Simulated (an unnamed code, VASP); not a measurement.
Two plane-wave programs on C

File INCAR:

```
SYSTEM = C
ALGO = Normal ; EDIFF = 1E-7
ENCUT = 520 ; ISIF = 2
ISMEAR = 0 ; LASPH = .TRUE.
LCHARG = .FALSE. ; LREAL = .FALSE.
LWAVE = .FALSE. ; NBANDS = 36
NELM = 60 ; PREC = Accurate
SIGMA = 0.05
```

The input KPOINTS:

```
k-points
0
G
  12 12 2
  0 0 0
```

File POSCAR:

```
C
1.0
    2.6084000000      0.0000000000      0.0000000000
   -1.3042000000      2.2589406632      0.0000000000
    0.0000000000      0.0000000000     11.6772000000
C
12
Direct
    0.0000000000      0.0000000000      0.1868599868
    0.0000000000      0.0000000000      0.6868599868
    0.0000000000      0.0000000000      0.3131400132
    0.0000000000      0.0000000000      0.8131400132
    0.3333333333      0.6666666667      0.5207718743
    0.6666666667      0.3333333333      0.0207718743
    0.3333333333      0.6666666667      0.9792281257
    0.6666666667      0.3333333333      0.4792281257
    0.3333333333      0.6666666667      0.6450609412
    0.6666666667      0.3333333333      0.1450609412
    0.3333333333      0.6666666667      0.8549390588
    0.6666666667      0.3333333333      0.3549390588
```

Input for the unnamed code:

```yaml
crystal:
  lattice:
    - [2.6084, 0.0, 0.0]
    - [-1.3042, 2.2589406632, 0.0]
    - [0.0, 0.0, 11.6772]
  atoms:
    - { symbol: C, position: [0.0, 0.0, 0.1868599868] }
    - { symbol: C, position: [0.0, 0.0, 0.6868599868] }
    - { symbol: C, position: [0.0, 0.0, 0.3131400132] }
    - { symbol: C, position: [0.0, 0.0, 0.8131400132] }
    - { symbol: C, position: [0.3333333333, 0.6666666667, 0.5207718743] }
    - { symbol: C, position: [0.6666666667, 0.3333333333, 0.0207718743] }
    - { symbol: C, position: [0.3333333333, 0.6666666667, 0.9792281257] }
    - { symbol: C, position: [0.6666666667, 0.3333333333, 0.4792281257] }
    - { symbol: C, position: [0.3333333333, 0.6666666667, 0.6450609412] }
    - { symbol: C, position: [0.6666666667, 0.3333333333, 0.1450609412] }
    - { symbol: C, position: [0.3333333333, 0.6666666667, 0.8549390588] }
    - { symbol: C, position: [0.6666666667, 0.3333333333, 0.3549390588] }
basis:
  ecutwfc: 520.0
kpoints:
  mp_grid: { grid: [12, 12, 2] }
hamiltonian:
  xc: lda
  pseudopotentials: { kind: paw, paw: { folder: soft_1 } }
scf:
  occupations: { method: gaussian, width: 0.05 }
output:
  forces: true
  stress: true
  eigenvalues: true
```

Alike in both runs: task single point; functional LDA; k mesh 12 × 12 × 2; occupations gaussian, width 0.05 eV; no spin polarisation.

|  | VASP | unnamed code |
| --- | --- | --- |
| version | VASP 6.6.1 | unnamed code |
| potentials or method | VASP PAW LDA potentials, release 64 (C), cutoff 520 eV | scalar-relativistic, plane waves, PAW |
| valence electrons in the cell | 48 | 48 |

|  | VASP | unnamed code | unnamed code less VASP |
| --- | --- | --- | --- |
| gap on the k mesh at the Fermi level (eV) | 3.18 | 3.19 | +0.013 |
| least direct gap on the mesh (eV) | 4.16 | 4.16 | +0.004 |
| pressure (GPa) | -10.1 | -11.6 | -1.49 |
| traceless stress, the component that is largest in VASP (GPa) | 79.37 | 78.97 | -0.400 |
| rms of the force components (eV/Å) | 0.439 | 0.421 | -0.0183 |

LDA's correlation is that of Perdew and Zunger in VASP and of Perdew and Wang (1992) in the unnamed code. Atom by atom the forces differ by 0.019 eV/Å (rms over components).

How long it took:

- unnamed code: 6.8 s of wall time on 2 threads of an Arm Neoverse N1, started by `dft run input.yaml --threads 2 --pin off --max-ram 4096MiB --backend cpu --events-out ev --progress --plain --runs-dir out`.

Each time is that of a single run on a host shared with other jobs, which can slow it. A time includes anything else that the run computed. The unnamed code was a development build.
